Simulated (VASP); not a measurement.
The system is BN.

```
N B
1.0
     2.49824    0.00000    0.00000
    -1.24912    2.16354    0.00000
     0.00000    0.00000    6.63570
N B
2 2
Direct
  0.66667 0.33333 0.25000
  0.33333 0.66667 0.75000
  0.66667 0.33333 0.75000
  0.33333 0.66667 0.25000
```

Base run:

```yaml
Program: VASP 6.6.1
Functional: PBE
Potentials_or_basis: VASP PAW PBE potentials, release 64 (N, B)
Cutoff: 600 eV
k_mesh: 12 × 12 × 4
Occupations: fermi-dirac, width 0.02 eV
Spin: no spin polarisation
```

Its results: band gap on the k mesh 4.29 eV (least direct gap 4.66 eV); pressure 5.0 GPa.

Problem. The run is repeated on the same cell with these changes: k mesh from 12 × 12 × 4 to 9 × 9 × 2; occupations from fermi-dirac, width 0.02 eV to gaussian, width 0.01 eV. What comes out?

Solution. Band gap on the k mesh 4.41 eV (least direct gap 4.66 eV); pressure 5.0 GPa.

Caveats: some runs use coarse meshes; this functional lacks dispersion, which binds layers or chains, so the pressure and a relaxed spacing across them are unreliable; the cell stands under pressure (at least some runs).

A k mesh can miss the band edges.

Timing: of two timed runs behind this (PBE single point; inputs of 4 atoms), the shorter needed 18 s of wall time and the longer 38 s, on one MPI rank of Intel Xeon 8481C. Launch command: `mpirun -np 1 vasp_std > vasp.out`. The hosts were shared with other jobs.
